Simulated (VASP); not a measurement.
# MgCd2S3 (I-4m2) in VASP: notebook, part 3 of 3

VASP 6.6.1. Earlier steps stand in the parts before.

### Step 5. Relaxation of shape and atoms at fixed volume, PBE (27.50 Å³/atom)

This run uses another cell than the first one, of 27.50 Å³/atom.

INCAR reads:

```
ALGO = Normal ; EDIFF = 1E-6
EDIFFG = -0.01 ; ENCUT = 600
GGA = PE ; IBRION = 2
ISIF = 4 ; ISMEAR = 0
KPAR = 4 ; LASPH = True
LCHARG = False ; LREAL = False
LWAVE = False ; NELM = 100
NSW = 50 ; PREC = Accurate
SIGMA = 0.02
```

KPOINTS reads:

```
k-points
0
Gamma
  10 10 10
```

POSCAR reads:

```
MgCd2S3
1.0
   -2.1373601709      2.1373601709      9.0296668226
    2.1373601709     -2.1373601709      9.0296668226
    2.1373601709      2.1373601709     -9.0296668226
Mg Cd S
1 2 3
Direct
    0.0000000000      0.0000000000      0.0000000000
    0.3358971210      0.3358971210      0.0000000000
    0.6641028790      0.6641028790      0.0000000000
    0.2500000000      0.7500000000      0.5000000000
    0.5778713568      0.0778713568      0.5000000000
    0.9221286432      0.4221286432      0.5000000000
```

Potentials or basis: VASP PAW PBE potentials, release 64 (Mg, Cd, S).

Launch:

```sh
$ cat potpaw_PBE.64/Mg/POTCAR potpaw_PBE.64/Cd/POTCAR potpaw_PBE.64/S/POTCAR > POTCAR
$ mpirun -np 4 vasp_std > vasp.out
```

OUTCAR:

```text
EDIFF = 1E-6
   EDIFFG = -0.01
   ENCUT = 600
   GGA = PE
   IBRION = 2
   ISIF = 4
   ISMEAR = 0
   LASPH = True
   LREAL = False
   NELM = 100
   NSW = 50
   PREC = Accurate

 ion  position               nearest neighbor table
   1  0.000  0.000  0.000-   5 2.56   6 2.56   5 2.56   6 2.56
   2  0.336  0.336  0.000-   4 2.64   4 2.64   6 2.64   6 2.64
   3  0.664  0.664  0.000-   4 2.64   4 2.64   5 2.64   5 2.64
   4  0.250  0.750  0.500-   3 2.64   2 2.64   2 2.64   3 2.64
   5  0.578  0.078  0.500-   1 2.56   1 2.56   3 2.64   3 2.64
   6  0.922  0.422  0.500-   1 2.56   1 2.56   2 2.64   2 2.64

  LATTYP: Found a body centered tetragonal cell.
 ALAT       =     4.2747203418
 C/A-ratio  =     4.2246818976

  Lattice vectors:

 A1 = (  -2.1373601709,   2.1373601709,   9.0296668226)
 A2 = (   2.1373601709,  -2.1373601709,   9.0296668226)
 A3 = (   2.1373601709,   2.1373601709,  -9.0296668226)

Analysis of symmetry for initial positions (statically):
=====================================================================
 Subroutine PRICEL returns:
[... 180 lines left out ...]

  energy without entropy =      -20.55829459  energy(sigma->0) =      -20.55829459

------------------------ aborting loop because EDIFF is reached ----------------------------------------

  FORCE on cell =-STRESS in cart. coord.  units (eV):
  Direction    XX          YY          ZZ          XY          YZ          ZX
  --------------------------------------------------------------------------------------
  -------------------------------------------------------------------------------------
  Total       -4.2255701     -4.2255701     -4.1838676      0.0000000      0.0000000      0.0000000
  in kB      -41.0306832    -41.0306832    -40.6257485      0.0000000      0.0000000      0.0000000
  external PRESSURE =     -40.8957050 kB  Pullay stress =       0.0000000 kB
[... 67 lines left out ...]
--------------------------------------- Ionic step        3  -------------------------------------------

 number of electron      44.0000001 magnetization

 Free energy of the ion-electron system (eV)
  ---------------------------------------------------
  ext. energy  EPLUGINS =         0.00000000
  ---------------------------------------------------
  free energy    TOTEN  =       -20.55835718 eV

  energy without entropy =      -20.55835718  energy(sigma->0) =      -20.55835718

 E-fermi :   0.4397     XC(G=0):  -8.3443

 val. band max:        0.3211496225   @ k =   0.0000   0.0000   0.0000
 cond. band min:       1.7123235899   @ k =   0.0000   0.0000   0.0000
 fundamental gap:      1.3911739674
 Fermi energy:         0.4397188120

 k-point     1 :       0.0000    0.0000    0.0000
  band No.  band energies     occupation
      1     -11.1193      2.00000
      2     -10.8295      2.00000
      3     -10.6395      2.00000
      4      -6.8237      2.00000
      5      -6.8237      2.00000
      6      -6.7826      2.00000
[... 685 lines left out ...]
     25       5.1198      0.00000
     26       5.2647      0.00000

 [... further k-points ...]
[... 5 lines left out ...]
  --------------------------------------------------------------------------------------
  -------------------------------------------------------------------------------------
  Total       -4.2184956     -4.2184956     -4.2082747      0.0000000      0.0000000      0.0000000
  in kB      -40.9619891    -40.9619891    -40.8627437      0.0000000      0.0000000      0.0000000
  external PRESSURE =     -40.9289073 kB  Pullay stress =       0.0000000 kB
[... 21 lines left out ...]
  FREE ENERGIE OF THE ION-ELECTRON SYSTEM (eV)
  ---------------------------------------------------
  free  energy   TOTEN  =       -20.5583571785 eV

  energy  without entropy=      -20.5583571785  energy(sigma->0) =      -20.55835718

 reached required accuracy - stopping structural energy minimisation
```

OSZICAR:

```text
N       E                     dE             d eps       ncg     rms          rms(c)
DAV:   1     0.306154839286E+03    0.30615E+03   -0.21762E+04  5312   0.165E+03
DAV:   2    -0.248614239217E-01   -0.30618E+03   -0.30024E+03  6350   0.347E+02
[... 21 lines left out ...]
       N       E                     dE             d eps       ncg     rms          rms(c)
DAV:   1    -0.205583687210E+02   -0.38846E-04   -0.10239E-02  5334   0.595E-01    0.639E-02
DAV:   2    -0.205583757299E+02   -0.70088E-05   -0.43815E-04  6146   0.121E-01    0.301E-02
DAV:   3    -0.205583635889E+02    0.12141E-04   -0.99386E-06  6628   0.245E-02    0.203E-02
DAV:   4    -0.205583571066E+02    0.64823E-05   -0.10890E-05  6486   0.253E-02    0.472E-03
DAV:   5    -0.205583571785E+02   -0.71927E-07   -0.20839E-06  3218   0.110E-02
   3 F= -.20558357E+02 E0= -.20558357E+02  d E =-.625881E-04
```

CONTCAR:

```text
MgCd2S3
   1.00000000000000
    -2.1366067500653076    2.1366067500653076    9.0360361168957759
     2.1366067500653076   -2.1366067500653076    9.0360361168957759
     2.1366067500653076    2.1366067500653076   -9.0360361168957759
  Mg              Cd              S
     1     2     3
Direct
     0.0000000000000000    0.0000000000000000    0.0000000000000000
     0.3358947690508114    0.3358947690508114    0.0000000000000000
     0.6641052309491886    0.6641052309491886    0.0000000000000000
     0.2500000000000000    0.7500000000000000    0.5000000000000000
     0.5777320194553184    0.0777320194553183    0.5000000000000000
     0.9222679805446816    0.4222679805446817    0.5000000000000000

  0.00000000E+00  0.00000000E+00  0.00000000E+00
  0.00000000E+00  0.00000000E+00  0.00000000E+00
  0.00000000E+00  0.00000000E+00  0.00000000E+00
  0.00000000E+00  0.00000000E+00  0.00000000E+00
  0.00000000E+00  0.00000000E+00  0.00000000E+00
  0.00000000E+00  0.00000000E+00  0.00000000E+00
```

Run time: 32 min. Hardware: 4 MPI ranks of Oxide Virtual Turin-like, shared host; peak memory 1.4 GiB.

Results:

| Item | Value |
| --- | --- |
| Free energy | -20.5584 eV |
| Energy gained by relaxing | 0.0 meV/atom |
| Ionic steps | 3 |
| Pressure after relaxing | -4.1 GPa |
| Largest force after relaxing | 0.008 eV/Å |
| Band gap on the k mesh | 1.39 eV |

Forces in eV/Å, atoms in the order of the input:
```
Mg   0.000  0.000  0.000
Cd   0.000  0.000  0.008
Cd   0.000  0.000 -0.008
S    0.000  0.000  0.000
S    0.000  0.000  0.001
S    0.000  0.000 -0.001
```

Final structure:
```
CELL_PARAMETERS angstrom
-2.13661 2.13661 9.03604
2.13661 -2.13661 9.03604
2.13661 2.13661 -9.03604
ATOMIC_POSITIONS crystal
Mg 0.00000 0.00000 0.00000
Cd 0.33589 0.33589 0.00000
Cd 0.66411 0.66411 0.00000
S 0.25000 0.75000 0.50000
S 0.57773 0.07773 0.50000
S 0.92227 0.42227 0.50000
```

### Step 6. Overview

```tsv
task	cell	k mesh	cutoff (eV)	smearing	gap on the mesh (eV)	pressure (GPa)	largest force (eV/Å)
single point	a = 8.946 Å, angles 154.2, 154.2, 36.9°, 6 atoms, atomic positions A	6 × 6 × 6	520	gaussian 0.1 eV	1.95	7.5	0.96
single point	a = 9.219 Å, angles 154.1, 154.1, 37.0°, 6 atoms, atomic positions B	6 × 6 × 6	520	gaussian 0.1 eV	1.66	0.3	0.04
relaxation of cell and atoms	relaxed from a = 8.946 Å, angles 154.2, 154.2, 36.9°, 6 atoms, atomic positions A	6 × 6 × 6	600	gaussian 0.1 eV	1.64	-0.2	0.04
relaxation of shape and atoms at fixed volume	relaxed from a = 9.522 Å, angles 154.1, 154.1, 37.0°, 6 atoms, atomic positions C	10 × 10 × 10	600	gaussian 0.02 eV	1.39	-4.1	0.01
```

Alike in all rows: level PBE; potentials or basis VASP PAW PBE potentials, release 64 (Mg, Cd, S); no spin polarisation.

Caveats: the cell stands under pressure (at least some runs).

Absolute energies hang on the potentials; compare differences alone.
